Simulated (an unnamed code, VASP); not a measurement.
Two plane-wave programs on Si

```
CELL_PARAMETERS angstrom
-3.31781 3.31781 1.91440
3.31781 -3.31781 1.91440
3.31781 3.31781 -1.91440
ATOMIC_POSITIONS crystal
Si 0.17255 0.17255 0.35722
Si 0.81533 0.81533 0.64278
Si 0.18467 0.82745 0.00000
Si 0.82745 0.18467 0.00000
```

Change from the starting cell: mode 4 frozen in at -0.023 Å, equal normal strain along x, y and z -0.0083.

Alike in both runs: task single point; functional PBE; k mesh 10 × 10 × 10; occupations gaussian, width 0.05 eV; no spin polarisation.

|  | VASP | unnamed code |
| --- | --- | --- |
| version | VASP 6.6.1 | unnamed code |
| potentials or method | VASP PAW PBE potentials, release 64 (Si) | scalar-relativistic, plane waves, PAW |
| plane-wave cutoff (eV) | 520 | 420 |
| valence electrons in the cell | 16 | 16 |

```tsv
	VASP	unnamed code	unnamed code less VASP
gap on the k mesh at the Fermi level (eV)	0.33	0.33	0.000
least direct gap on the mesh (eV)	0.43	0.43	0.000
pressure (GPa)	2.1	2.1	+0.06
traceless stress, the component that is largest in VASP (GPa)	0.08	0.09	+0.012
rms of the force components (eV/Å)	0.033	0.032	-0.0002
```

Atom by atom the forces differ by 0.000 eV/Å (rms over components).

Cost of the runs:

- unnamed code: 8.4 s of wall time on 1 thread of an Intel Xeon Platinum 8488C (Sapphire Rapids), started by `dft run input.yaml --threads 1 --pin off --max-ram 2048MiB --backend cpu --events-out ev --progress --plain --runs-dir out`.

Each time is that of a single run on a host shared with other jobs, which can slow it. A run may also have computed things that aren't shown. The unnamed code was a development build. These times show the scale of the cost.
